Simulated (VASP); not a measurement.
Here is a VASP 6.6.1 calculation.

Contents of INCAR:

```
SYSTEM = AlMo9
ALGO = Normal
DIPOL = 0.5 0.5 0.500
EDIFF = 1E-6
ENCUT = 400
GGA = PE
GGA_COMPAT = .False.
IDIPOL = 3
ISIF = 2
ISMEAR = 1
LASPH = .True.
LCHARG = .False.
LDIPOL = .True.
LREAL = .False.
LWAVE = .False.
NBANDS = 76
NELM = 120
NELMDL = -8
PREC = Accurate
SIGMA = 0.1
```

KPOINTS

```
k-points
0
Gamma
  12 8 1
  0 0 0
```

The input POSCAR:

```
AlMo9
1.0
    1.8246583743      2.5804566554      0.0000000000
   -3.6493168370      2.5804566464      0.0000000000
    0.0000000000      0.0000000000     20.9389874167
Mo Al
9 1
Direct
    0.0000000000      0.0000000000      0.2914174198
    0.5000000000      0.5000000000      0.2899531435
    0.5000000000      1.0000000000      0.3920228346
    0.0000000000      0.5000000000      0.3935499127
    0.0000000000      1.0000000000      0.5009609190
    0.5000000000      0.5000000000      0.4988830432
    0.5000000000      0.0000000000      0.6026225619
    0.0000000000      0.5000000000      0.6115007192
    0.5000000000      0.5000000000      0.7084159380
    0.0000000000      1.0000000000      0.7106638637
```

Potentials or basis: VASP PAW PBE potentials, release 64 (Mo_sv, Al).

Launch:

```console
$ cat potpaw_PBE.64/Mo_sv/POTCAR potpaw_PBE.64/Al/POTCAR > POTCAR
$ mpirun -np 1 vasp_std > vasp.out
```

Problem. Predict the band gap on the k mesh.

Solution. Zero (an odd number of electrons rules out a gap without spin polarisation).

Problem. Predict the largest force.

Solution. 0.040 eV/Å.

Forces on the atoms (eV/Å):
```
Mo   0.000  0.000 -0.034
Mo   0.000  0.000 -0.030
Mo   0.000  0.000  0.006
Mo   0.000  0.000  0.000
Mo   0.000  0.000 -0.006
Mo   0.000  0.000  0.010
Mo   0.000  0.000  0.015
Mo   0.000  0.000 -0.009
Mo   0.000  0.000  0.040
Al   0.000  0.000  0.007
```

Run time: the PBE single point behind this (10 atoms in its input) took 18 min (wall time) on one MPI rank of Intel Xeon Platinum 8375C (Ice Lake). The host was shared, so the time is rough.
